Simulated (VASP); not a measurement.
Runs of VASP 6.6.1 on Fe. Symmetry: Im-3m, No. 229, cubic system. Conventional cell: a = 2.700 Å, b = 2.700 Å, c = 2.700 Å, α = 90.00°, β = 90.00°, γ = 90.00°. Fe (site symmetry m-3m) has 14 Fe at 2.34 to 2.70 Å within 3.1 Å. 

```csv
smearing,gap on the mesh (eV),pressure (GPa)
methfessel-paxton 0.6 eV,none,-0.1
gaussian 0.3 eV,none,(a)
methfessel-paxton 0.1 eV,none,-1.5
methfessel-paxton 0.01 eV,none,-1.5
```

Alike in all rows: task single point; level LDA; potentials or basis VASP PAW LDA potentials, release 64 (Fe); no spin polarisation; cell as given; k mesh 16 × 16 × 16; cutoff (eV) 600.

Task: Estimate the missing entries.

Result: (a) 0.2.

Caveats: the run has no spin polarisation; so wide a smearing shifts energies and pressures (at least some runs).

A gap of «none» marks levels without a gap at the run's occupations.

Time and hardware: 4 timed runs behind this (LDA single point) took 17 to 33 s of wall time each, on one MPI rank of Intel Xeon 8481C. Launch command: `mpirun -np 1 vasp_std > vasp.out`. The hosts were shared with other jobs, which can slow a run.
